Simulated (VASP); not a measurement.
# WC (P-6m2) in VASP: notebook

The runs below take WC through single point, with r2SCAN.

All numbers are computed with VASP 6.6.1; they aren't measurements. Logs are shortened: lines on timing, memory, paths and dates and some standing lists are left out, and cuts for length are marked.

**1. The cell of the first run**

It takes space group P-6m2 (No. 187, hexagonal). Conventional cell: a = 2.912 Å, b = 2.912 Å, c = 2.666 Å, α = 90.00°, β = 90.00°, γ = 120.00°. Within 2.8 Å of W (site symmetry -6m2) lie 6 C at 2.15 Å and 2 W at 2.67 Å. C (site symmetry -6m2) has 6 W at 2.15 Å and 2 C at 2.67 Å within 2.8 Å.

**2. Single point, r2SCAN (strain -0.0600 x Voigt [0, 0, 1, 0, 0, 0])**

POSCAR reads:

```
WC
1.0
    2.9120947902      0.0000000000      0.0000000000
   -1.4560473951      2.5219480665      0.0000000000
    0.0000000000      0.0000000000      2.6660279576
W C
1 1
Direct
    0.0000000000      0.0000000000      0.0000000000
    0.6666666667      0.3333333333      0.5000000000
```

INCAR.step1 reads:

```
SYSTEM = WC
PREC     = Accurate       ! precision mode
ENCUT    = 520            ! plane-wave cutoff, eV
ISMEAR   = 0              ! smearing method
SIGMA    = 0.15           ! smearing width, eV
LREAL    = .FALSE.        ! projectors in reciprocal space
LASPH    = .TRUE.         ! aspherical terms in the spheres
NELM     = 100            ! most SCF steps
NBANDS   = 16             ! bands
GGA      = PE             ! functional
ALGO     = Normal         ! electronic algorithm
EDIFF    = 1E-4           ! SCF threshold, eV
LWAVE    = .TRUE.         ! write WAVECAR
LCHARG   = .FALSE.        ! write CHGCAR
```

INCAR.step2 reads:

```
SYSTEM = WC
PREC     = Accurate       ! precision mode
ENCUT    = 520            ! plane-wave cutoff, eV
EDIFF    = 1E-6           ! SCF threshold, eV
ISMEAR   = 0              ! smearing method
SIGMA    = 0.15           ! smearing width, eV
LREAL    = .FALSE.        ! projectors in reciprocal space
LASPH    = .TRUE.         ! aspherical terms in the spheres
NELM     = 100            ! most SCF steps
ALGO     = Normal         ! electronic algorithm
ISIF     = 2              ! what is computed and relaxed
LWAVE    = .FALSE.        ! write WAVECAR
LCHARG   = .FALSE.        ! write CHGCAR
METAGGA  = R2SCAN         ! meta-GGA
LMIXTAU  = .TRUE.       
NBANDS   = 16             ! bands
ISTART   = 1
```

KPOINTS reads:

```
regular mesh
0
G
  24 24 22
  0 0 0
```

Potentials or basis: VASP PAW PBE potentials, release 64 (W_sv, C).

Run with:

```sh
$ cat potpaw_PBE.64/W_sv/POTCAR potpaw_PBE.64/C/POTCAR > POTCAR
$ cp INCAR.step1 INCAR
$ mpirun -np 1 vasp_std > vasp.out
$ cp INCAR.step2 INCAR
$ mpirun -np 1 vasp_std > vasp.out
```

OUTCAR:

```text
SYSTEM = WC
   PREC = Accurate
   ENCUT = 520
   EDIFF = 1E-6
   ISMEAR = 0
   LREAL = .FALSE.
   LASPH = .TRUE.
   NELM = 100
   ISIF = 2
   METAGGA = R2SCAN
   ISTART = 1

 ion  position               nearest neighbor table
   1  0.000  0.000  0.000-   2 2.15   2 2.15   2 2.15   2 2.15   2 2.15   2 2.15
   2  0.667  0.333  0.500-   1 2.15   1 2.15   1 2.15   1 2.15   1 2.15   1 2.15

  LATTYP: Found a hexagonal cell.
 ALAT       =     2.9120947902
 C/A-ratio  =     0.9155017778

  Lattice vectors:

 A1 = (   2.9120947902,   0.0000000000,   0.0000000000)
 A2 = (  -1.4560473951,   2.5219480665,   0.0000000000)
 A3 = (   0.0000000000,   0.0000000000,   2.6660279576)

Analysis of symmetry for initial positions (statically):
=====================================================================
 Subroutine PRICEL returns:
 Original cell was already a primitive cell.

 Routine SETGRP: Setting up the symmetry group for a
 hexagonal supercell.

 Subroutine GETGRP returns: Found 12 space group operations
 (whereof 12 operations were pure point group operations)
 out of a pool of 24 trial point group operations.

The static configuration has the point symmetry D_3h.

Analysis of symmetry for dynamics (positions and initial velocities):
=====================================================================
 Subroutine PRICEL returns:
 Original cell was already a primitive cell.

 Routine SETGRP: Setting up the symmetry group for a
 hexagonal supercell.

 Subroutine GETGRP returns: Found 12 space group operations
 (whereof 12 operations were pure point group operations)
 out of a pool of 24 trial point group operations.

The dynamic configuration has the point symmetry D_3h.

 Subroutine INISYM returns: Found 12 space group operations
 (whereof 12 operations are pure point group operations),
 and found     1 'primitive' translations

----------------------------------------------------------------------------------------

                                     Primitive cell

  volume of cell :      19.5797

  direct lattice vectors                    reciprocal lattice vectors
     2.912094790  0.000000000  0.000000000     0.343395415  0.198259435  0.000000000
    -1.456047395  2.521948066  0.000000000     0.000000000  0.396518871  0.000000000
     0.000000000  0.000000000  2.666027958     0.000000000  0.000000000  0.375089840

  length of vectors
     2.912094790  2.912094790  2.666027958     0.396518871  0.396518871  0.375089840

  position of ions in fractional coordinates (direct lattice)
     0.000000000  0.000000000  0.000000000
     0.666666667  0.333333333  0.500000000

  ion indices of the primitive-cell ions
   primitive index   ion index
                 1           1
                 2           2

----------------------------------------------------------------------------------------

 KPOINTS: regular mesh

Automatic generation of k-mesh.
 Grid dimensions read from file:
 generate k-points for:   24   24   22

 Generating k-lattice:

  Cartesian coordinates                     Fractional coordinates (reciprocal lattice)
     0.014308142  0.008260810  0.000000000     0.041666667  0.000000000  0.000000000
     0.000000000  0.016521620  0.000000000     0.000000000  0.041666667  0.000000000
     0.000000000  0.000000000  0.017049538     0.000000000  0.000000000  0.045454545

  Length of vectors
     0.016521620  0.016521620  0.017049538

  Shift w.r.t. Gamma in fractional coordinates (k-lattice)
     0.000000000  0.000000000  0.000000000

 Subroutine IBZKPT returns following result:
 ===========================================

 Found    732 irreducible k-points:

 Following reciprocal coordinates:
            Coordinates               Weight
  0.000000  0.000000  0.000000      1.000000
  0.041667  0.000000  0.000000      6.000000
  0.083333  0.000000  0.000000      6.000000
  0.125000  0.000000  0.000000      6.000000
  0.166667 -0.000000  0.000000      6.000000
  0.208333  0.000000  0.000000      6.000000
[... 16 lines left out ...]
  0.416667  0.041667  0.000000     12.000000
  0.458333  0.041667  0.000000     12.000000
 [... further k-points ...]
   k-points           NKPTS =    732   k-points in BZ     NKDIM =    732   number of bands    NBANDS=     16
   number of dos      NEDOS =    301   number of ions     NIONS =      2
   total plane-waves  NPLWV =  11520
   dimension x,y,z NGX =    24 NGY =   24 NGZ =   20
   dimension x,y,z NGXF=    48 NGYF=   48 NGZF=   40
   ions per type =               1   1
   NGX,Y,Z   is equivalent  to a cutoff of  13.70, 13.70, 12.47 a.u.
   NGXF,Y,Z  is equivalent  to a cutoff of  27.40, 27.40, 24.94 a.u.
 SYSTEM =  WC
   PREC   = accura    normal or accurate (medium, high low for compatibility)
   ISTART =      1    job   : 0-new  1-cont  2-samecut
   ICHARG =      0    charge: 1-file 2-atom 10-const
   ISPIN  =      1    spin polarized calculation?
   LNONCOLLINEAR =      F non collinear calculations
   LSORBIT =      F    spin-orbit coupling
   LASPH  =      T    aspherical Exc in radial PAW
   ENCUT  =  520.0 eV  38.22 Ry    6.18 a.u.   5.41  5.41  4.96*2*pi/ulx,y,z
   NELM   =    100;   NELMIN=  2; NELMDL=  0     # of ELM steps
   EDIFF  = 0.1E-05   stopping-criterion for ELM
   LREAL  =      F    real-space projection
[... 7 lines left out ...]
   TEBEG  =    0.0;   TEEND  =   0.0 temperature during run
   PSTRESS=    0.0 pullay stress
   NELECT =      18.0000    total number of electrons
   NUPDOWN=      -1.0000    fix difference up-down
   EMIN   =  10.00;   EMAX   =-10.00  energy-range for DOS
   EFERMI =   0.00;   METHOD = LEGACY
   ISMEAR =     0;   SIGMA  =   0.15  broadening in eV -4-tet -1-fermi 0-gaus
   EFERMI_NEDOS =   21; number of points for ismear=-14 and -15
   IALGO  =     38    algorithm
   IMIX   =      4    mixing-type and parameters
     AMIX     =   0.40;   BMIX     =  1.00
     AMIX_MAG =   1.60;   BMIX_MAG =  1.00
  volume/ion in A,a.u.               =       9.79        66.07
  Fermi-wavevector in a.u.,A,eV,Ry     =   1.591831  3.008124 34.476144  2.533925
  Thomas-Fermi vector in A             =   2.690310
   LORBIT       =      0    0 simple, 1 ext, 2 COOP (PROOUT), +10 PAW based schemes
   METAGGA = R2SCAN    functional components
   LHFCALC =     F    Hartree Fock is set to
   AEXX    =    0.0000 exact exchange contribution
   IVDW    =     0    specifies the selected vdW correction
   LEPSILON=     F    determine dielectric tensor
   LRPA    =     F    only Hartree local field effects (RPA)
 non-spin polarized calculation
 Gauss-broadening in eV      SIGMA  =   0.15
  energy-cutoff  :      520.00
  volume of cell :       19.58
 maximum number of plane-waves:       550
 NGX is ok and might be reduce to    24

 number of electron      17.9999998 magnetization

 Free energy of the ion-electron system (eV)
  ---------------------------------------------------
  ext. energy  EPLUGINS =         0.00000000
  ---------------------------------------------------
  free energy    TOTEN  =       -61.32938952 eV

  energy without entropy =      -61.32612243  energy(sigma->0) =      -61.32775597

 E-fermi :  11.8962     XC(G=0): -15.3227

 val. band max:       11.8953418355   @ k =   0.0833   0.0833   0.3636
 cond. band min:      11.9160384561   @ k =   0.0833   0.0833   0.4091
 fundamental gap:      0.0206966206
 Fermi energy:        11.8961569742

 k-point     1 :       0.0000    0.0000    0.0000
  band No.  band energies     occupation
      1     -63.9767      2.00000
      2     -27.2529      2.00000
      3     -27.2529      2.00000
      4     -27.0857      2.00000
      5      -3.9132      2.00000
      6       6.9736      2.00000
[... 8 lines left out ...]
     15      28.2202      0.00000
     16      29.5433      0.00000

 k-point     2 :       0.0417    0.0000    0.0000
  band No.  band energies     occupation
      1     -63.9756      2.00000
      2     -27.2693      2.00000
      3     -27.2566      2.00000
      4     -27.0837      2.00000
      5      -3.8639      2.00000
      6       6.9655      2.00000
[... 8 lines left out ...]
     15      27.9785      0.00000
     16      29.6470      0.00000

 k-point     3 :       0.0833    0.0000    0.0000
  band No.  band energies     occupation
      1     -63.9723      2.00000
      2     -27.3170      2.00000
      3     -27.2672      2.00000
      4     -27.0781      2.00000
      5      -3.7186      2.00000
      6       6.8794      2.00000
[... 8 lines left out ...]
     15      27.5867      0.00000
     16      29.9500      0.00000

 k-point     4 :       0.1250    0.0000    0.0000
  band No.  band energies     occupation
      1     -63.9670      2.00000
      2     -27.3921      2.00000
      3     -27.2841      2.00000
      4     -27.0690      2.00000
      5      -3.4843      2.00000
      6       6.6199      2.00000
[... 8 lines left out ...]
     15      27.2669      0.00000
     16      30.4305      0.00000
[... 324 lines left out ...]
 k-point    22 :       0.3750    0.0417    0.0000
  band No.  band energies     occupation
      1     -63.9167      2.00000
      2     -28.0619      2.00000
      3     -27.4504      2.00000
      4     -26.9824      2.00000
      5      -0.9366      2.00000
      6       4.3404      2.00000
[... 8 lines left out ...]
     15      27.5884      0.00000
     16      29.8935      0.00000

 k-point    23 :       0.4167    0.0417    0.0000
  band No.  band energies     occupation
      1     -63.9124      2.00000
      2     -28.1166      2.00000
      3     -27.4643      2.00000
      4     -26.9749      2.00000
      5      -0.6729      2.00000
      6       4.1932      2.00000
[... 8 lines left out ...]
     15      26.8988      0.00000
     16      30.6110      0.00000

 k-point    24 :       0.4583    0.0417    0.0000
  band No.  band energies     occupation
      1     -63.9102      2.00000
      2     -28.1447      2.00000
      3     -27.4715      2.00000
      4     -26.9710      2.00000
      5      -0.5316      2.00000
      6       4.1199      2.00000
[... 8 lines left out ...]
     15      26.5244      0.00000
     16      31.0547      0.00000

 [... further k-points ...]

------------------------ aborting loop because EDIFF is reached ----------------------------------------

  FORCE on cell =-STRESS in cart. coord.  units (eV):
  Direction    XX          YY          ZZ          XY          YZ          ZX
  --------------------------------------------------------------------------------------
  -------------------------------------------------------------------------------------
  Total        1.9103950      1.9103950      9.2200312      0.0000000      0.0000000      0.0000000
  in kB      156.3246293    156.3246293    754.4607053      0.0000000      0.0000000      0.0000000
  external PRESSURE =     355.7033213 kB  Pullay stress =       0.0000000 kB

 VOLUME and BASIS-vectors are now :
 -----------------------------------------------------------------------------
  energy-cutoff  :      520.00
  volume of cell :       19.58
      direct lattice vectors                 reciprocal lattice vectors
     2.912094790  0.000000000  0.000000000     0.343395415  0.198259435  0.000000000
    -1.456047395  2.521948066  0.000000000     0.000000000  0.396518871  0.000000000
     0.000000000  0.000000000  2.666027958     0.000000000  0.000000000  0.375089840

 POSITION                                       TOTAL-FORCE (eV/Angst)
 -----------------------------------------------------------------------------------
      0.00000      0.00000      0.00000         0.000000      0.000000      0.000000
      1.45605      0.84065      1.33301        -0.000000     -0.000000      0.000000
 -----------------------------------------------------------------------------------
    total drift:                               -0.000000      0.000000      0.000000

  FREE ENERGIE OF THE ION-ELECTRON SYSTEM (eV)
  ---------------------------------------------------
  free  energy   TOTEN  =       -61.3293895180 eV

  energy  without entropy=      -61.3261224318  energy(sigma->0) =      -61.32775597
```

Run time: 4.6 min. Hardware: 1 thread of Intel Xeon 6975P-C (Granite Rapids), shared host; peak memory 0.32 GiB.

What came out:

```yaml
Free_energy: -61.3294 eV
Pressure: 35.6 GPa
Band_gap_on_the_k_mesh: zero (bands 9 and 10 overlap by 1.43 eV)
```

Levels at points of the mesh, in eV from the Fermi level:
```tsv
k point	band 7	band 8	band 9	band 10	band 11	band 12
(0.00, 0.00, 0.00)	-4.32	-4.32	0.77	3.84	3.84	6.48
(0.50, 0.00, 0.00)	-4.11	-3.25	-1.06	2.98	4.62	4.67
(0.00, 0.00, 0.50)	-3.00	-3.00	-0.64	-0.64	4.54	4.54
(0.50, 0.00, 0.50)	-5.39	-4.37	0.42	4.55	6.22	7.45
```

Caveat: the cell differs from its parent crystal (strain -0.0600 x Voigt [0, 0, 1, 0, 0, 0]); the stress differs along the axes, from 16 to 75 GPa; the PAW data sets were made with another functional, which shifts forces and pressure a little; spin-orbit coupling is left out, which moves the levels of the heavy elements.

**3. Single point, r2SCAN (strain -0.0300 x Voigt [0, 0, 1, 0, 0, 0])**

POSCAR: that of step 2 with these lines changed.

```diff
@@ -4,3 +4,3 @@
    -1.4560473951      2.5219480665      0.0000000000
-    0.0000000000      0.0000000000      2.6660279576
+    0.0000000000      0.0000000000      2.7511139563
 W C
```

INCAR.step1 reads:

```
SYSTEM = WC
PREC = Accurate
ENCUT = 520
ISMEAR = 0
SIGMA = 0.15
LREAL = .FALSE.
LASPH = .TRUE.
NELM = 60
NBANDS = 16
GGA = PE
ALGO = Normal
EDIFF = 1E-4
LWAVE = .TRUE.
LCHARG = .FALSE.
```

INCAR.step2 reads:

```
SYSTEM = WC
PREC = Accurate
ENCUT = 520
EDIFF = 1E-6
ISMEAR = 0
SIGMA = 0.15
LREAL = .FALSE.
LASPH = .TRUE.
NELM = 60
ALGO = Normal
ISIF = 2
LWAVE = .FALSE.
LCHARG = .FALSE.
METAGGA = R2SCAN
LMIXTAU = .TRUE.
NBANDS = 16
ISTART = 1
```

KPOINTS is that of step 2.

Potentials or basis: VASP PAW PBE potentials, release 64 (W_sv, C).

Run with:

```sh
$ cat potpaw_PBE.64/W_sv/POTCAR potpaw_PBE.64/C/POTCAR > POTCAR
$ cp INCAR.step1 INCAR
$ mpirun -np 1 vasp_std > vasp.out
$ cp INCAR.step2 INCAR
$ mpirun -np 1 vasp_std > vasp.out
```

OUTCAR:

```text
SYSTEM = WC
   PREC = Accurate
   ENCUT = 520
   EDIFF = 1E-6
   ISMEAR = 0
   LREAL = .FALSE.
   LASPH = .TRUE.
   NELM = 60
   ISIF = 2
   METAGGA = R2SCAN
   ISTART = 1

 ion  position               nearest neighbor table
   1  0.000  0.000  0.000-   2 2.17   2 2.17   2 2.17   2 2.17   2 2.17   2 2.17
   2  0.667  0.333  0.500-   1 2.17   1 2.17   1 2.17   1 2.17   1 2.17   1 2.17

  LATTYP: Found a hexagonal cell.
 ALAT       =     2.9120947902
 C/A-ratio  =     0.9447199197

  Lattice vectors:

[... 644 lines left out ...]
------------------------ aborting loop because EDIFF is reached ----------------------------------------

  FORCE on cell =-STRESS in cart. coord.  units (eV):
  Direction    XX          YY          ZZ          XY          YZ          ZX
  --------------------------------------------------------------------------------------
  -------------------------------------------------------------------------------------
  Total        1.0080491      1.0080491      4.4388362      0.0000000      0.0000000     -0.0000000
  in kB       79.9359353     79.9359353    351.9893122      0.0000000      0.0000000     -0.0000000
  external PRESSURE =     170.6203942 kB  Pullay stress =       0.0000000 kB

 VOLUME and BASIS-vectors are now :
 -----------------------------------------------------------------------------
  energy-cutoff  :      520.00
  volume of cell :       20.20
      direct lattice vectors                 reciprocal lattice vectors
     2.912094790  0.000000000  0.000000000     0.343395415  0.198259435  0.000000000
    -1.456047395  2.521948066  0.000000000     0.000000000  0.396518871  0.000000000
     0.000000000  0.000000000  2.751113956     0.000000000  0.000000000  0.363489123

 POSITION                                       TOTAL-FORCE (eV/Angst)
 -----------------------------------------------------------------------------------
      0.00000      0.00000      0.00000         0.000000      0.000000      0.000000
      1.45605      0.84065      1.37556        -0.000000      0.000000      0.000000
 -----------------------------------------------------------------------------------
    total drift:                               -0.000000      0.000000      0.000000

  FREE ENERGIE OF THE ION-ELECTRON SYSTEM (eV)
  ---------------------------------------------------
  free  energy   TOTEN  =       -61.5431739244 eV

  energy  without entropy=      -61.5401917107  energy(sigma->0) =      -61.54168282
```

OSZICAR.step1:

```text
N       E                     dE             d eps       ncg     rms          rms(c)
DAV:   1     0.110938075113E+03    0.11094E+03   -0.93969E+03 23448   0.126E+03
DAV:   2    -0.222023278645E+02   -0.13314E+03   -0.12863E+03 27760   0.339E+02
DAV:   3    -0.254273235093E+02   -0.32250E+01   -0.32137E+01 25944   0.502E+01
DAV:   4    -0.254437057514E+02   -0.16382E-01   -0.16381E-01 30424   0.401E+00
DAV:   5    -0.254438228530E+02   -0.11710E-03   -0.11710E-03 25928   0.322E-01    0.345E+01
DAV:   6    -0.224267631586E+02    0.30171E+01   -0.56322E+00 28208   0.258E+01    0.951E+00
DAV:   7    -0.223878733821E+02    0.38890E-01   -0.39796E-01 24288   0.484E+00    0.664E+00
DAV:   8    -0.223625739061E+02    0.25299E-01   -0.52233E-02 25848   0.191E+00    0.121E+00
DAV:   9    -0.223611501267E+02    0.14238E-02   -0.32004E-03 26240   0.408E-01    0.107E-01
DAV:  10    -0.223611229314E+02    0.27195E-04   -0.28946E-04 26856   0.190E-01
   1 F= -.22361123E+02 E0= -.22359433E+02  d E =-.338014E-02
```

It took 4.8 min on 1 thread of Intel Xeon 6975P-C (Granite Rapids), shared host; peak memory 0.33 GiB.

Results:

```
Free energy            : -61.5432 eV
Pressure               : 17.1 GPa
Band gap on the k mesh : zero (bands 9 and 10 overlap by 1.51 eV)
```

Stress tensor (GPa, compression positive):
```
 7.99  0.00  0.00
 0.00  7.99  0.00
 0.00  0.00 35.20
```

Caveat: the cell differs from its parent crystal (strain -0.0300 x Voigt [0, 0, 1, 0, 0, 0]); the stress differs along the axes, from 8 to 35 GPa; the PAW data sets were made with another functional, which shifts forces and pressure a little; spin-orbit coupling is left out, which moves the levels of the heavy elements.

(Continued in part 2 of 2.)

The gap in the log of VASP goes by the Fermi energy; the results here count the filled bands.